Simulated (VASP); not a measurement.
# AgRh (P-6m2) in VASP: further runs, part 2 of 2

VASP 6.6.1. The steps go on from the part before.

## (4) Single point, HSE06

This run uses another cell than the first one, of 15.42 Å³/atom.

Input file POSCAR:

```
AgRh
1.0
    2.7400486223      0.0000000000      0.0000000000
   -1.3700243112      2.3729517146      0.0000000000
    0.0000000000      0.0000000000      4.7436129252
Ag Rh
1 1
Direct
    0.0000000000      0.0000000000      0.5000000000
    0.6666666667      0.3333333333      0.0000000000
```

Input file INCAR.step1:

```
SYSTEM = AgRh
ALGO = Normal
EDIFF = 1E-5
ENCUT = 520
GGA = PE
ISIF = 2
ISMEAR = -1
LASPH = .TRUE.
LCHARG = .FALSE.
LREAL = .FALSE.
LWAVE = .TRUE.
NBANDS = 20
NELM = 80
PREC = Accurate
SIGMA = 0.05
```

Input file INCAR.step2:

```
SYSTEM = AgRh
ALGO = Normal
EDIFF = 1E-6
ENCUT = 520
GGA = PE
HFSCREEN = 0.2079
ISIF = 2
ISMEAR = -1
ISTART = 1
LASPH = .TRUE.
LCHARG = .FALSE.
LHFCALC = .TRUE.
LREAL = .FALSE.
LWAVE = .FALSE.
NBANDS = 20
NELM = 80
PREC = Accurate
PRECFOCK = Normal
SIGMA = 0.05
```

Input file KPOINTS:

```
k-points
0
G
  6 6 4
  0 0 0
```

Potentials or basis: VASP PAW PBE potentials, release 64 (Ag, Rh_pv).

Command:

```console
cat potpaw_PBE.64/Ag/POTCAR potpaw_PBE.64/Rh_pv/POTCAR > POTCAR
cp INCAR.step1 INCAR
mpirun -np 1 vasp_std > vasp.out
cp INCAR.step2 INCAR
mpirun -np 1 vasp_std > vasp.out
```

OUTCAR:

```text
SYSTEM = AgRh
   EDIFF = 1E-6
   ENCUT = 520
   GGA = PE
   HFSCREEN = 0.2079
   ISIF = 2
   ISMEAR = -1
   ISTART = 1
   LASPH = .TRUE.
   LHFCALC = .TRUE.
   LREAL = .FALSE.
   NELM = 80
   PREC = Accurate
   PRECFOCK = Normal

 ion  position               nearest neighbor table
   1  0.000  0.000  0.500-   2 2.85   2 2.85   2 2.85   2 2.85   2 2.85   2 2.85
   2  0.667  0.333  0.000-   1 2.85   1 2.85   1 2.85   1 2.85   1 2.85   1 2.85

[... 676 lines left out ...]

------------------------ aborting loop because EDIFF is reached ----------------------------------------

  FORCE on cell =-STRESS in cart. coord.  units (eV):
  Direction    XX          YY          ZZ          XY          YZ          ZX
  --------------------------------------------------------------------------------------
  -------------------------------------------------------------------------------------
  Total        0.1633881      0.1633881     -0.3900882     -0.0000000      0.0000000      0.0000000
  in kB        8.4874000      8.4874000    -20.2636160     -0.0000000      0.0000000      0.0000000
  external PRESSURE =      -1.0962720 kB  Pullay stress =       0.0000000 kB

 VOLUME and BASIS-vectors are now :
 -----------------------------------------------------------------------------
  energy-cutoff  :      520.00
  volume of cell :       30.84
      direct lattice vectors                 reciprocal lattice vectors
     2.740048622  0.000000000  0.000000000     0.364957027  0.210708038  0.000000000
    -1.370024311  2.372951715  0.000000000     0.000000000  0.421416076  0.000000000
     0.000000000  0.000000000  4.743612925     0.000000000  0.000000000  0.210809781

 POSITION                                       TOTAL-FORCE (eV/Angst)
 -----------------------------------------------------------------------------------
      0.00000      0.00000      2.37181         0.000000     -0.000000      0.000000
      1.37002      0.79098      0.00000        -0.000000      0.000000      0.000000
 -----------------------------------------------------------------------------------
    total drift:                                0.000000     -0.000000     -0.000000

  FREE ENERGIE OF THE ION-ELECTRON SYSTEM (eV)
  ---------------------------------------------------
  free  energy   TOTEN  =       -10.7517955906 eV

  energy  without entropy=      -10.7446774670  energy(sigma->0) =      -10.74823653
```

OUTCAR.step1:

```text
SYSTEM = AgRh
   EDIFF = 1E-5
   ENCUT = 520
   GGA = PE
   ISIF = 2
   ISMEAR = -1
   LASPH = .TRUE.
[... 698 lines left out ...]
      0.00000      0.00000      2.37181         0.000000     -0.000000      0.000000
      1.37002      0.79098      0.00000        -0.000000      0.000000      0.000000
 -----------------------------------------------------------------------------------
    total drift:                                0.000000     -0.000000      0.000000

  FREE ENERGIE OF THE ION-ELECTRON SYSTEM (eV)
  ---------------------------------------------------
  free  energy   TOTEN  =        -9.3970125447 eV

  energy  without entropy=       -9.3626627140  energy(sigma->0) =       -9.37983763
```

OSZICAR.step1:

```text
N       E                     dE             d eps       ncg     rms          rms(c)
DAV:   1     0.220062935475E+03    0.22006E+03   -0.15680E+04   840   0.141E+03
DAV:   2    -0.574837619633E+01   -0.22581E+03   -0.21953E+03   876   0.376E+02
DAV:   3    -0.101505527741E+02   -0.44022E+01   -0.43783E+01   940   0.593E+01
DAV:   4    -0.101749463665E+02   -0.24394E-01   -0.24390E-01   944   0.441E+00
DAV:   5    -0.101752942914E+02   -0.34792E-03   -0.34792E-03   956   0.554E-01    0.103E+01
DAV:   6    -0.947154013720E+01    0.70375E+00   -0.25400E+00   900   0.189E+01    0.680E+00
DAV:   7    -0.944628740309E+01    0.25253E-01   -0.90232E-01   892   0.854E+00    0.292E+00
DAV:   8    -0.940243926542E+01    0.43848E-01   -0.29761E-01   880   0.573E+00    0.201E+00
DAV:   9    -0.939720519158E+01    0.52341E-02   -0.15674E-02   960   0.118E+00    0.134E-01
DAV:  10    -0.939701880460E+01    0.18639E-03   -0.98213E-04   912   0.232E-01    0.605E-02
DAV:  11    -0.939701254474E+01    0.62599E-05   -0.57335E-05   948   0.712E-02
   1 F= -.93970125E+01 E0= -.93798376E+01  d E =-.343498E-01
```

It took 39 min on 1 thread of Intel Xeon 6975P-C (Granite Rapids), shared host; peak memory 0.27 GiB.

What came out:

```yaml
Free_energy: -10.7518 eV
Pressure: -0.1 GPa
Band_gap_on_the_k_mesh: zero (bands 13 and 14 overlap by 2.15 eV)
```

Levels at points of the mesh, in eV from the Fermi level:
```csv
k point,band 10,band 11,band 12,band 13,band 14,band 15,band 16,band 17
"(0.00, 0.00, 0.00)",-3.92,-2.10,-2.10,-0.10,-0.10,0.55,6.86,18.09
"(0.50, 0.00, 0.00)",-2.99,-1.77,-0.46,1.78,2.40,5.13,9.99,10.14
"(0.00, 0.00, 0.50)",-4.07,-2.79,-1.91,-1.91,-0.15,-0.15,13.26,14.44
"(0.50, 0.00, 0.50)",-2.31,-1.02,0.00,1.79,2.33,3.15,8.01,9.64
```

Caveat: the k points lie up to 0.44 Å⁻¹ apart, too coarse for converged energies and pressures of a metal; the PAW data sets were made with another functional, which shifts forces and pressure a little.

## (5) Single point, PBE0

This run uses another cell than the first one, of 15.42 Å³/atom.

POSCAR is that of step 4.

Input file INCAR.step1:

```
PREC = Accurate
ENCUT = 520
EDIFF = 1E-5
ISMEAR = -1
SIGMA = 0.05
LREAL = F
LASPH = T
NELM = 100
ALGO = Normal
ISIF = 2
LWAVE = T
LCHARG = F
GGA = PE
NBANDS = 20
```

Input file INCAR.step2:

```
PREC = Accurate
ENCUT = 520
EDIFF = 1E-6
ISMEAR = -1
SIGMA = 0.05
LREAL = F
LASPH = T
NELM = 100
ALGO = Normal
ISIF = 2
LWAVE = F
LCHARG = F
GGA = PE
LHFCALC = T
AEXX = 0.25
PRECFOCK = Normal
ISTART = 1
NBANDS = 20
```

Input file KPOINTS:

```
Automatic mesh
0
Gamma
  6 6 4
```

Command:

```console
cat potpaw_PBE.64/Ag/POTCAR potpaw_PBE.64/Rh_pv/POTCAR > POTCAR
cp INCAR.step1 INCAR
mpirun -np 1 vasp_std > vasp.out
cp INCAR.step2 INCAR
mpirun -np 1 vasp_std > vasp.out
```

It took 54 min on 1 thread of Intel Xeon 6975P-C (Granite Rapids), shared host; peak memory 0.17 GiB.

Results (log left out):

- Free energy: -11.7946 eV
- Pressure: -0.3 GPa
- Band gap on the k mesh: zero (bands 13 and 14 overlap by 2.85 eV)

Stress tensor (GPa, compression positive):
```
 0.27  0.00  0.00
 0.00  0.27  0.00
 0.00  0.00 -1.43
```

Levels at points of the mesh, in eV from the Fermi level:
| k point | band 10 | band 11 | band 12 | band 13 | band 14 | band 15 | band 16 | band 17 |
| --- | --- | --- | --- | --- | --- | --- | --- | --- |
| (0.00, 0.00, 0.00) | -4.32 | -2.50 | -2.50 | 0.25 | 0.25 | 0.82 | 7.27 | 18.49 |
| (0.50, 0.00, 0.00) | -3.34 | -2.17 | -0.84 | 2.14 | 2.74 | 5.52 | 10.42 | 10.57 |
| (0.00, 0.00, 0.50) | -4.43 | -3.18 | -2.31 | -2.31 | -0.40 | -0.40 | 13.68 | 14.86 |
| (0.50, 0.00, 0.50) | -2.66 | -1.40 | -0.34 | 2.15 | 2.69 | 3.50 | 8.45 | 10.06 |

Caveat: the k points lie up to 0.44 Å⁻¹ apart, too coarse for converged energies and pressures of a metal; the PAW data sets were made with another functional, which shifts forces and pressure a little.

## (6) The runs side by side

| level | cell | screening parameter | gap on the mesh (eV) | pressure (GPa) |
| --- | --- | --- | --- | --- |
| HSE06 | a = 2.796, b = 2.796, c = 4.840 Å, angles 90.0, 90.0, 120.0°, 2 atoms | 0.2079 1/Å | none | -8.7 |
| PBE0 | a = 2.796, b = 2.796, c = 4.840 Å, angles 90.0, 90.0, 120.0°, 2 atoms | - | none | -9.0 |
| HSE06 | a = 2.740, b = 2.740, c = 4.744 Å, angles 90.0, 90.0, 120.0°, 2 atoms | 0.2079 1/Å | none | -0.1 |
| PBE0 | a = 2.740, b = 2.740, c = 4.744 Å, angles 90.0, 90.0, 120.0°, 2 atoms | - | none | -0.3 |

Alike in all rows: task single point; potentials or basis VASP PAW PBE potentials, release 64 (Ag, Rh_pv); no spin polarisation; k mesh 6 × 6 × 4; cutoff (eV) 520; smearing fermi-dirac 0.05 eV.

Caveats: all runs use coarse meshes; the PAW data sets were made with another functional, which shifts forces and pressure a little.

Total energies depend on the potentials used, so only differences within one code and one set of settings carry meaning.
